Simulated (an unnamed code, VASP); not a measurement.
# AlMo3C in VASP and in the unnamed code

```
Al Mo C
1.0
     4.61332    0.00000    0.00000
     0.00000    4.61332    0.00000
     0.00000    0.00000    4.61332
Al Mo C
1 3 1
Direct
  0.00000 0.00000 0.00000
  0.00000 0.50000 0.50000
  0.50000 0.00000 0.50000
  0.50000 0.50000 0.00000
  0.50000 0.50000 0.50000
```

Alike in both runs: task relaxation of cell and atoms; functional PBE; k mesh 4 × 4 × 4; occupations gaussian, width 0.1 eV; no spin polarisation.

|  | VASP | unnamed code |
| --- | --- | --- |
| version | VASP 6.6.1 | unnamed code |
| potentials or method | VASP PAW PBE potentials, release 64 (Al, Mo_sv, C), cutoff 600 eV | scalar-relativistic, plane waves, PAW |
| valence electrons in the cell | 49 | 49 |

```tsv
	VASP	unnamed code	unnamed code less VASP
gap on the k mesh at the Fermi level, each at its own relaxed structure (eV)	none	none	-
relaxed volume (Å³/atom)	14.25	14.24	-0.009
relaxed cell length with the largest relative difference (Å)	4.146	4.145	-0.0009
```

A gap of «none» marks a metal or a gap that the smearing closes.

Noted on VASP's run: the volume moved by over 15 %.

Cost of the runs:

|  | VASP | unnamed code |
| --- | --- | --- |
| wall time | not given | 12 s |
| run on | 1 core | 1 thread |
| processor | Intel Xeon 6975P-C (Granite Rapids) | Arm Neoverse V1 |
| launch command | `mpirun -np 1 vasp_std > vasp.out` | `dft run input.yaml --threads 1 --pin off --max-ram 2560MiB --backend cpu --events-out ev --progress --plain --runs-dir out` |

Each time is that of a single run on a shared host, so it is rough. The unnamed code's time covers its whole relaxation, of 6 steps. The unnamed code was a development build. These times show the scale of the cost.
